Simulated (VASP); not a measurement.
A run of VASP 6.6.1 is set up as follows.

File INCAR:

```
SYSTEM = HgTe
PREC     = Accurate       ! precision mode
ENCUT    = 520            ! plane-wave cutoff, eV
EDIFF    = 1E-6           ! SCF threshold, eV
ISMEAR   = 0              ! smearing method
SIGMA    = 0.15           ! smearing width, eV
LREAL    = .FALSE.        ! projectors in reciprocal space
LASPH    = .TRUE.         ! aspherical terms in the spheres
NELM     = 100            ! most SCF steps
ALGO     = Normal         ! electronic algorithm
ISIF     = 2              ! what is computed and relaxed
LWAVE    = .FALSE.        ! write WAVECAR
LCHARG   = .TRUE.         ! write CHGCAR
GGA      = PE             ! functional
LELF     = .TRUE.         ! ELF
LVHAR    = .TRUE.       
NBANDS   = 16             ! bands
```

KPOINTS

```
regular mesh
0
G
  14 14 14
  0 0 0
```

POSCAR

```
HgTe
1.0
   -1.0191684948      2.8027133608      2.8027133608
    2.8027133608     -1.0191684948      2.8027133608
    2.8027133608      2.8027133608     -1.0191684948
Hg Te
1 1
Direct
    0.0000000000      0.0000000000      0.0000000000
    0.7500000000      0.7500000000      0.7500000000
```

Potentials or basis: VASP PAW PBE potentials, release 64 (Hg, Te).

Launch:

```console
$ cat potpaw_PBE.64/Hg/POTCAR potpaw_PBE.64/Te/POTCAR > POTCAR
$ mpirun -np 1 vasp_std > vasp.out
```

Estimate the band gap on the k mesh.

zero (band 9 reaches 3.43 eV, above the bottom of band 10 at 2.95 eV).

Predict the pressure.

41.4 GPa.

Forces on the atoms (eV/Å):
```
Hg   13.825  13.825  13.825
Te  -13.825 -13.825 -13.825
```

Caveat: spin-orbit coupling is left out, which moves the levels of the heavy elements; forces of over 1 eV/Å act on the atoms, so gaps and moduli don't describe the material at rest.

Cost: the PBE single point behind this (2 atoms in its input) took 2.6 min of wall time on one MPI rank of Intel Xeon Platinum 8488C (Sapphire Rapids). The host was shared with other jobs, which can slow a run.
